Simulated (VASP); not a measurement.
Input of a VASP 6.6.1 run:

File POSCAR:

```
Zr
1.0
    3.2320000000      0.0000000000      0.0000000000
   -1.6160000000      2.7989941000      0.0000000000
    0.0000000000      0.0000000000      5.1470000000
Zr
2
Direct
    0.3333333300      0.6666666700      0.2500000000
    0.6666666700      0.3333333300      0.7500000000
```

Contents of INCAR.step1:

```
SYSTEM = Zr
ALGO = Normal
EDIFF = 1E-5
ENCUT = 550
GGA = PE
GGA_COMPAT = .FALSE.
ISMEAR = -1
LASPH = .TRUE.
LCHARG = .FALSE.
LREAL = .FALSE.
LWAVE = .TRUE.
NBANDS = 19
NELM = 120
PREC = Accurate
SIGMA = 0.15
```

Contents of INCAR.step2:

```
SYSTEM = Zr
ALGO = Normal
EDIFF = 1E-6
ENCUT = 550
GGA_COMPAT = .FALSE.
ISIF = 2
ISMEAR = -1
ISTART = 1
LASPH = .TRUE.
LCHARG = .FALSE.
LMIXTAU = .TRUE.
LREAL = .FALSE.
LWAVE = .FALSE.
METAGGA = R2SCAN
NBANDS = 19
NELM = 120
PREC = Accurate
SIGMA = 0.15
```

KPOINTS

```
k-points
0
G
  10 10 6
  0 0 0
```

Potentials or basis: VASP PAW PBE potentials, release 64 (Zr_sv).

The run is started by

```console
$ cat potpaw_PBE.64/Zr_sv/POTCAR > POTCAR
$ cp INCAR.step1 INCAR
$ mpirun -np 1 vasp_std > vasp.out
$ cp INCAR.step2 INCAR
$ mpirun -np 1 vasp_std > vasp.out
```

Q: Predict the band gap on the k mesh.

A: Zero (bands 12 and 13 overlap by 1.15 eV).

Q: What does it give for the pressure?

A: 1.0 GPa.

Caveat: the PAW data sets were made with another functional, which shifts forces and pressure a little.

Run time: the r2SCAN single point behind this (2 atoms in its input) took 3.3 min (wall time) on one MPI rank of Intel Xeon 8481C. The host was shared with other jobs, which can slow a run.
